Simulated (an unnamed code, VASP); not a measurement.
## BN in VASP and in the unnamed code

```
B N
1.0
    -2.51162    0.00000    0.00000
    -1.25581   -2.17513    0.00000
    -0.52325   -0.90630   16.84074
B N
4 4
Direct
  0.33333 0.96875 0.87500
  0.33333 0.17708 0.37500
  0.66667 0.61458 0.12500
  0.66667 0.40625 0.62500
  0.33333 0.28125 0.12500
  0.33333 0.07292 0.62500
  0.66667 0.30208 0.87500
  0.66667 0.51042 0.37500
```

Alike in both runs: task single point; functional PBE; k mesh 10 × 10 × 2; occupations gaussian, width 0.05 eV; no spin polarisation.

|  | VASP | unnamed code |
| --- | --- | --- |
| version | VASP 6.6.1 | unnamed code |
| potentials or method | VASP PAW PBE potentials, release 64 (B, N) | scalar-relativistic, plane waves, PAW |
| plane-wave cutoff (eV) | 600 | 520 |
| valence electrons in the cell | 32 | 32 |

The unnamed code gave:

| Property | Result |
| --- | --- |
| gap on the k mesh at the Fermi level (eV) | 4.49 |
| least direct gap on the mesh (eV) | 4.81 |
| pressure (GPa) | 0.0 |
| traceless stress, the component that is largest in VASP (GPa) | 0.05 |

Problem. Which values does VASP return?

Solution. gap on the k mesh at the Fermi level (eV): 4.49; least direct gap on the mesh (eV): 4.81; pressure (GPa): 0.0; traceless stress, the component that is largest in VASP (GPa): -0.20.

With one functional, cell and mesh, what is left measures potentials, basis and numerics.

Run times:

|  | VASP | unnamed code |
| --- | --- | --- |
| wall time | not given | 25 s |
| run on | 1 core | 2 threads |
| processor | virtual AMD Turin | Arm Neoverse N1 |
| launch command | `mpirun -np 1 vasp_std > vasp.out` | `dft run input.yaml --threads 2 --pin off --max-ram 4096MiB --backend cpu --events-out ev --progress --plain --runs-dir out` |

Each time is that of a single run on a shared host, so it is rough. A run may also have computed things that aren't shown. The unnamed code was a development build.
